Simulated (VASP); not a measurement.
# Pt (P6_3/mmc) in VASP: further runs

Pt is run at these levels: LDA; tasks: single point.

Everything below comes from runs of VASP 6.6.1. Logs are shortened: lines on timing, memory, paths and dates and some standing lists are left out, and cuts for length are marked.

## 1. The cell of the first run

The structure is hexagonal, space group P6_3/mmc (No. 194). The conventional cell has a = 2.779 Å, b = 2.779 Å, c = 4.824 Å, α = 90.00°, β = 90.00°, γ = 120.00°. Within 3.7 Å of Pt (site symmetry -6m2) lie 12 Pt at 2.78 to 2.90 Å.

This isn't the form of Pt at room conditions, which is fcc.

## 2. Single point, LDA

Contents of INCAR:

```
ALGO     = Normal         # electronic algorithm
EDIFF    = 1E-6           # SCF threshold, eV
ENCUT    = 500            # plane-wave cutoff, eV
GGA_COMPAT= False        
ISIF     = 2              # what is computed and relaxed
ISMEAR   = 0              # smearing method
LASPH    = True           # aspherical terms in the spheres
LCHARG   = False          # write CHGCAR
LREAL    = False          # projectors in reciprocal space
LWAVE    = False          # write WAVECAR
NBANDS   = 17             # bands
NELM     = 120            # most SCF steps
PREC     = Accurate       # precision mode
SIGMA    = 0.1            # smearing width, eV
```

Contents of KPOINTS:

```
k-points
0
Gamma
  12 12 6
```

Contents of POSCAR:

```
Pt
1.0
    2.7789490891      0.0000000000      0.0000000000
   -1.3894745446      2.4066406204      0.0000000000
    0.0000000000      0.0000000000      4.8238709117
Pt
2
Direct
    0.6666666667      0.3333333333      0.7500000000
    0.3333333333      0.6666666667      0.2500000000
```

Potentials or basis: VASP PAW LDA potentials, release 64 (Pt).

Run with:

```
$ cat potpaw_LDA.64/Pt/POTCAR > POTCAR
$ mpirun -np 1 vasp_std > vasp.out
```

OUTCAR:

```text
EDIFF = 1E-6
   ENCUT = 500
   ISIF = 2
   ISMEAR = 0
   LASPH = True
   LREAL = False
   NELM = 120
   PREC = Accurate

 ion  position               nearest neighbor table
   1  0.667  0.333  0.750-   2 2.90   2 2.90   2 2.90   2 2.90   2 2.90   2 2.90
   2  0.333  0.667  0.250-   1 2.90   1 2.90   1 2.90   1 2.90   1 2.90   1 2.90

  LATTYP: Found a hexagonal cell.
 ALAT       =     2.7789490891
 C/A-ratio  =     1.7358615639

  Lattice vectors:

 A1 = (   2.7789490891,   0.0000000000,   0.0000000000)
 A2 = (  -1.3894745446,   2.4066406204,   0.0000000000)
 A3 = (   0.0000000000,   0.0000000000,   4.8238709117)

Analysis of symmetry for initial positions (statically):
=====================================================================
 Subroutine PRICEL returns:
 Original cell was already a primitive cell.

 Routine SETGRP: Setting up the symmetry group for a
 hexagonal supercell.

 Subroutine GETGRP returns: Found 24 space group operations
 (whereof 12 operations were pure point group operations)
 out of a pool of 24 trial point group operations.

The static configuration has the point symmetry D_3d.
 The point group associated with its full space group is D_6h.

Analysis of symmetry for dynamics (positions and initial velocities):
=====================================================================
 Subroutine PRICEL returns:
 Original cell was already a primitive cell.

 Routine SETGRP: Setting up the symmetry group for a
 hexagonal supercell.

 Subroutine GETGRP returns: Found 24 space group operations
 (whereof 12 operations were pure point group operations)
 out of a pool of 24 trial point group operations.

The dynamic configuration has the point symmetry D_3d.
 The point group associated with its full space group is D_6h.

 Subroutine INISYM returns: Found 24 space group operations
 (whereof 12 operations are pure point group operations),
 and found     1 'primitive' translations

----------------------------------------------------------------------------------------

                                     Primitive cell

  volume of cell :      32.2617

  direct lattice vectors                    reciprocal lattice vectors
     2.778949089  0.000000000  0.000000000     0.359848262  0.207758481  0.000000000
    -1.389474545  2.406640620  0.000000000     0.000000000  0.415516962  0.000000000
     0.000000000  0.000000000  4.823870912     0.000000000  0.000000000  0.207302396

  length of vectors
     2.778949089  2.778949187  4.823870912     0.415516977  0.415516962  0.207302396

  position of ions in fractional coordinates (direct lattice)
     0.666666667  0.333333333  0.750000000
     0.333333333  0.666666667  0.250000000

  ion indices of the primitive-cell ions
   primitive index   ion index
                 1           1
                 2           2

----------------------------------------------------------------------------------------

 KPOINTS: k-points

Automatic generation of k-mesh.
 Grid dimensions read from file:
 generate k-points for:   12   12    6

 Generating k-lattice:

  Cartesian coordinates                     Fractional coordinates (reciprocal lattice)
     0.029987355  0.017313207  0.000000000     0.083333333  0.000000000  0.000000000
     0.000000000  0.034626414  0.000000000     0.000000000  0.083333333  0.000000000
     0.000000000  0.000000000  0.034550399     0.000000000  0.000000000  0.166666667

  Length of vectors
     0.034626415  0.034626414  0.034550399

  Shift w.r.t. Gamma in fractional coordinates (k-lattice)
     0.000000000  0.000000000  0.000000000

 Subroutine IBZKPT returns following result:
 ===========================================

 Found     76 irreducible k-points:

 Following reciprocal coordinates:
            Coordinates               Weight
  0.000000  0.000000  0.000000      1.000000
  0.083333 -0.000000  0.000000      6.000000
  0.166667 -0.000000  0.000000      6.000000
  0.250000  0.000000  0.000000      6.000000
  0.333333 -0.000000  0.000000      6.000000
  0.416667 -0.000000  0.000000      6.000000
[... 16 lines left out ...]
  0.250000  0.000000  0.166667     12.000000
  0.333333 -0.000000  0.166667     12.000000
 [... further k-points ...]
   k-points           NKPTS =     76   k-points in BZ     NKDIM =     76   number of bands    NBANDS=     17
   number of dos      NEDOS =    301   number of ions     NIONS =      2
   total plane-waves  NPLWV =  14400
   dimension x,y,z NGX =    20 NGY =   20 NGZ =   36
   dimension x,y,z NGXF=    40 NGYF=   40 NGZF=   72
   ions per type =               2
   NGX,Y,Z   is equivalent  to a cutoff of  11.96, 11.96, 12.41 a.u.
   NGXF,Y,Z  is equivalent  to a cutoff of  23.93, 23.93, 24.81 a.u.
 SYSTEM =  unknown system
   PREC   = accura    normal or accurate (medium, high low for compatibility)
   ISTART =      0    job   : 0-new  1-cont  2-samecut
   ICHARG =      2    charge: 1-file 2-atom 10-const
   ISPIN  =      1    spin polarized calculation?
   LNONCOLLINEAR =      F non collinear calculations
   LSORBIT =      F    spin-orbit coupling
   LASPH  =      T    aspherical Exc in radial PAW
   ENCUT  =  500.0 eV  36.75 Ry    6.06 a.u.   5.07  5.07  8.80*2*pi/ulx,y,z
   NELM   =    120;   NELMIN=  2; NELMDL= -5     # of ELM steps
   EDIFF  = 0.1E-05   stopping-criterion for ELM
   LREAL  =      F    real-space projection
   EDIFFG = 0.1E-04   stopping-criterion for IOM
   NSW    =      0    number of steps for IOM
   IBRION =     -1    ionic relax: 0-MD 1-quasi-New 2-CG
   NFREE  =      0    steps in history (QN), initial steepest desc. (CG)
   ISIF   =      2    stress and relaxation
   ISYM   =      2    0-nonsym 1-usesym 2-fastsym
   POTIM  = 0.5000    time-step for ionic-motion
   TEBEG  =    0.0;   TEEND  =   0.0 temperature during run
   PSTRESS=    0.0 pullay stress
   NELECT =      20.0000    total number of electrons
   NUPDOWN=      -1.0000    fix difference up-down
   EMIN   =  10.00;   EMAX   =-10.00  energy-range for DOS
   EFERMI =   0.00;   METHOD = LEGACY
   ISMEAR =     0;   SIGMA  =   0.10  broadening in eV -4-tet -1-fermi 0-gaus
   EFERMI_NEDOS =   21; number of points for ismear=-14 and -15
   IALGO  =     38    algorithm
   IMIX   =      4    mixing-type and parameters
     AMIX     =   0.40;   BMIX     =  1.00
     AMIX_MAG =   1.60;   BMIX_MAG =  1.00
  volume/ion in A,a.u.               =      16.13       108.86
  Fermi-wavevector in a.u.,A,eV,Ry     =   1.395904  2.637877 26.511618  1.948549
  Thomas-Fermi vector in A             =   2.519311
   LORBIT       =      0    0 simple, 1 ext, 2 COOP (PROOUT), +10 PAW based schemes
   GGA     = CA    functional components
   LHFCALC =     F    Hartree Fock is set to
   AEXX    =    0.0000 exact exchange contribution
   IVDW    =     0    specifies the selected vdW correction
   LEPSILON=     F    determine dielectric tensor
   LRPA    =     F    only Hartree local field effects (RPA)
 non-spin polarized calculation
 Gauss-broadening in eV      SIGMA  =   0.10
  energy-cutoff  :      500.00
  volume of cell :       32.26
 maximum number of plane-waves:       845
   NGX = 11   NGY = 11   NGZ = 17

 number of electron      20.0000000 magnetization

 Free energy of the ion-electron system (eV)
  ---------------------------------------------------
  ext. energy  EPLUGINS =         0.00000000
  ---------------------------------------------------
  free energy    TOTEN  =       -14.72414662 eV

  energy without entropy =      -14.69970243  energy(sigma->0) =      -14.71192452

 E-fermi :   9.8326     XC(G=0): -13.2953

 val. band max:        9.8306303505   @ k =   0.1667   0.1667   0.5000
 cond. band min:       9.8354829224   @ k =   0.2500   0.0000   0.0000
 fundamental gap:      0.0048525719
 Fermi energy:         9.8326205519

 k-point     1 :       0.0000    0.0000    0.0000
  band No.  band energies     occupation
      1       0.3558      2.00000
      2       2.9669      2.00000
      3       6.0170      2.00000
      4       6.5265      2.00000
      5       6.5265      2.00000
      6       6.8780      2.00000
[... 9 lines left out ...]
     16      27.1048      0.00000
     17      30.5991      0.00000

 k-point     2 :       0.0833   -0.0000    0.0000
  band No.  band energies     occupation
      1       0.6020      2.00000
      2       3.1921      2.00000
      3       5.9898      2.00000
      4       6.5211      2.00000
      5       6.7134      2.00000
      6       6.7665      2.00000
[... 9 lines left out ...]
     16      27.3523      0.00000
     17      29.3527      0.00000

 k-point     3 :       0.1667   -0.0000    0.0000
  band No.  band energies     occupation
      1       1.2978      2.00000
      2       3.7616      2.00000
      3       5.7993      2.00000
      4       6.3833      2.00000
      5       6.6617      2.00000
      6       6.8948      2.00000
[... 9 lines left out ...]
     16      27.3630      0.00000
     17      27.5403      0.00000

 k-point     4 :       0.2500    0.0000    0.0000
  band No.  band energies     occupation
      1       2.2808      2.00000
      2       4.1780      2.00000
      3       5.6858      2.00000
      4       5.8694      2.00000
      5       6.1316      2.00000
      6       7.3489      2.00000
[... 9 lines left out ...]
     16      25.9320      0.00000
     17      28.0984      0.00000
[... 343 lines left out ...]
      1       1.5114      2.00000
      2       3.7536      2.00000
      3       5.8484      2.00000
      4       6.1205      2.00000
      5       6.3465      2.00000
      6       6.9611      2.00000
[... 9 lines left out ...]
     16      27.2227      0.00000
     17      27.7372      0.00000

 k-point    23 :       0.2500    0.0000    0.1667
  band No.  band energies     occupation
      1       2.4452      2.00000
      2       4.2110      2.00000
      3       5.4759      2.00000
      4       5.9342      2.00000
      5       6.0150      2.00000
      6       7.1166      2.00000
[... 9 lines left out ...]
     16      25.8869      0.00000
     17      27.0253      0.00000

 k-point    24 :       0.3333   -0.0000    0.1667
  band No.  band energies     occupation
      1       3.2020      2.00000
      2       4.0688      2.00000
      3       5.0202      2.00000
      4       5.6959      2.00000
      5       6.6932      2.00000
      6       7.2323      2.00000
[... 9 lines left out ...]
     16      24.1166      0.00000
     17      25.5048      0.00000

 [... further k-points ...]

------------------------ aborting loop because EDIFF is reached ----------------------------------------

  FORCE on cell =-STRESS in cart. coord.  units (eV):
  Direction    XX          YY          ZZ          XY          YZ          ZX
  --------------------------------------------------------------------------------------
  -------------------------------------------------------------------------------------
  Total       -3.9545925     -3.9545928     -3.7267039      0.0000000      0.0000000      0.0000000
  in kB     -196.3924586   -196.3924771   -185.0750847      0.0000000      0.0000000      0.0000000
  external PRESSURE =    -192.6200068 kB  Pullay stress =       0.0000000 kB

 VOLUME and BASIS-vectors are now :
 -----------------------------------------------------------------------------
  energy-cutoff  :      500.00
  volume of cell :       32.26
      direct lattice vectors                 reciprocal lattice vectors
     2.778949089  0.000000000  0.000000000     0.359848262  0.207758481  0.000000000
    -1.389474545  2.406640620  0.000000000     0.000000000  0.415516962  0.000000000
     0.000000000  0.000000000  4.823870912     0.000000000  0.000000000  0.207302396

 POSITION                                       TOTAL-FORCE (eV/Angst)
 -----------------------------------------------------------------------------------
      1.38947      0.80221      3.61790        -0.000000     -0.000000      0.000000
     -0.00000      1.60443      1.20597         0.000000      0.000000      0.000000
 -----------------------------------------------------------------------------------
    total drift:                               -0.000000      0.000000     -0.000000

  FREE ENERGIE OF THE ION-ELECTRON SYSTEM (eV)
  ---------------------------------------------------
  free  energy   TOTEN  =       -14.7241466179 eV

  energy  without entropy=      -14.6997024253  energy(sigma->0) =      -14.71192452
```

It took 25 s on 1 thread of Intel Xeon 8481C, shared host; peak memory 0.15 GiB.

Results:

```yaml
Free_energy: -14.7241 eV
Pressure: -19.3 GPa
Band_gap_on_the_k_mesh: zero (bands 10 and 11 overlap by 1.23 eV)
```

Caveat: the cell stands under tension; spin-orbit coupling is left out, which moves the levels of the heavy elements.

## 3. Single point, LDA

This run uses another cell than the first one, of 15.18 Å³/atom.

Contents of INCAR:

```
PREC = Accurate ; ENCUT = 500
EDIFF = 1E-6 ; ISMEAR = 0
SIGMA = 0.1 ; LREAL = False
LASPH = True ; NELM = 120
ALGO = Normal ; ISIF = 2
LWAVE = False ; LCHARG = False
NBANDS = 17 ; GGA_COMPAT = False
```

Contents of KPOINTS:

```
regular mesh
0
Gamma
  12 12 6
```

Contents of POSCAR:

```
Pt
1.0
    2.7233551290      0.0000000000      0.0000000000
   -1.3616775645      2.3584948363      0.0000000000
    0.0000000000      0.0000000000      4.7273674930
Pt
2
Direct
    0.6666666667      0.3333333333      0.7500000000
    0.3333333333      0.6666666667      0.2500000000
```

Potentials or basis: VASP PAW LDA potentials, release 64 (Pt).

Run with:

```
$ cat potpaw_LDA.64/Pt/POTCAR > POTCAR
$ mpirun -np 1 vasp_std > vasp.out
```

Wall time 20 s (1 thread of Intel Xeon (Emerald Rapids), shared host); peak memory 0.15 GiB.

It converged, with:

```yaml
Free_energy: -14.8736 eV
Pressure: -5.3 GPa
Band_gap_on_the_k_mesh: zero (bands 10 and 11 overlap by 1.37 eV)
```

Stress tensor (GPa, compression positive):
```
-5.07  0.00  0.00
 0.00 -5.07  0.00
 0.00  0.00 -5.79
```

Levels at points of the mesh, in eV from the Fermi level:
```csv
k point,band 6,band 7,band 8,band 9,band 10,band 11,band 12,band 13,band 14,band 15
"(0.00, 0.00, 0.00)",-3.26,-3.26,-1.90,-1.90,-0.88,-0.20,-0.20,4.94,15.06,15.66
"(0.50, 0.00, 0.00)",-3.12,-2.78,0.05,0.34,0.56,2.36,3.89,7.46,9.02,9.86
"(0.00, 0.00, 0.50)",-3.64,-3.64,-3.64,-0.82,-0.82,-0.82,-0.82,12.20,12.20,15.53
"(0.50, 0.00, 0.50)",-1.91,-0.93,-0.93,0.46,0.46,1.70,1.70,6.77,6.77,14.30
```

Caveat: the cell stands under tension; spin-orbit coupling is left out, which moves the levels of the heavy elements.

## 4. Single point, LDA

This run uses another cell than the first one, of 15.50 Å³/atom.

Contents of INCAR:

```
ALGO     = Normal         # electronic algorithm
EDIFF    = 1E-6           # SCF threshold, eV
ENCUT    = 500            # plane-wave cutoff, eV
GGA_COMPAT= F            
ISIF     = 2              # what is computed and relaxed
ISMEAR   = 0              # smearing method
LASPH    = T              # aspherical terms in the spheres
LCHARG   = F              # write CHGCAR
LREAL    = F              # projectors in reciprocal space
LWAVE    = F              # write WAVECAR
NBANDS   = 17             # bands
NELM     = 120            # most SCF steps
PREC     = Accurate       # precision mode
SIGMA    = 0.1            # smearing width, eV
```

Contents of KPOINTS:

```
k-points
0
Gamma
  12 12 6
```

Contents of POSCAR:

```
Pt
1.0
    2.7421374820      0.0000000000      0.0000000000
   -1.3710687410      2.3747608320      0.0000000000
    0.0000000000      0.0000000000      4.7599710578
Pt
2
Direct
    0.6666666667      0.3333333333      0.7500000000
    0.3333333333      0.6666666667      0.2500000000
```

Run with:

```
$ cat potpaw_LDA.64/Pt/POTCAR > POTCAR
$ mpirun -np 1 vasp_std > vasp.out
```

Run time: 20 s. Hardware: 1 thread of Intel Xeon 8481C, shared host; peak memory 0.15 GiB.

The run converged. Its results:

```yaml
Free_energy: -14.8425 eV
Pressure: -10.6 GPa
Band_gap_on_the_k_mesh: zero (bands 10 and 11 overlap by 1.32 eV)
```

Levels at points of the mesh, in eV from the Fermi level:
| k point | band 7 | band 8 | band 9 | band 10 | band 11 | band 12 | band 13 | band 14 |
| --- | --- | --- | --- | --- | --- | --- | --- | --- |
| (0.00, 0.00, 0.00) | -3.15 | -1.83 | -1.83 | -0.79 | -0.19 | -0.19 | 4.80 | 15.10 |
| (0.50, 0.00, 0.00) | -2.67 | 0.04 | 0.32 | 0.53 | 2.32 | 3.82 | 7.35 | 8.92 |
| (0.00, 0.00, 0.50) | -3.52 | -3.52 | -0.79 | -0.79 | -0.79 | -0.79 | 12.06 | 12.06 |
| (0.50, 0.00, 0.50) | -0.88 | -0.88 | 0.44 | 0.44 | 1.71 | 1.71 | 6.61 | 6.61 |

Caveat: the cell stands under tension; spin-orbit coupling is left out, which moves the levels of the heavy elements.

## 5. Overview

```tsv
cell	gap on the mesh (eV)	pressure (GPa)
a = 2.779, b = 2.779, c = 4.824 Å, angles 90.0, 90.0, 120.0°, 2 atoms	none	-19.3
a = 2.723, b = 2.723, c = 4.727 Å, angles 90.0, 90.0, 120.0°, 2 atoms	none	-5.3
a = 2.742, b = 2.742, c = 4.760 Å, angles 90.0, 90.0, 120.0°, 2 atoms	none	-10.6
```

Alike in all rows: task single point; level LDA; potentials or basis VASP PAW LDA potentials, release 64 (Pt); no spin polarisation; k mesh 12 × 12 × 6; cutoff (eV) 500; smearing gaussian 0.1 eV.

Caveats: the cell stands under tension; spin-orbit coupling is left out, which moves the levels of the heavy elements.

Total energies depend on the potentials used, so only differences within one code and one set of settings carry meaning.

The gap in the log of VASP goes by the Fermi energy; the results here count the filled bands.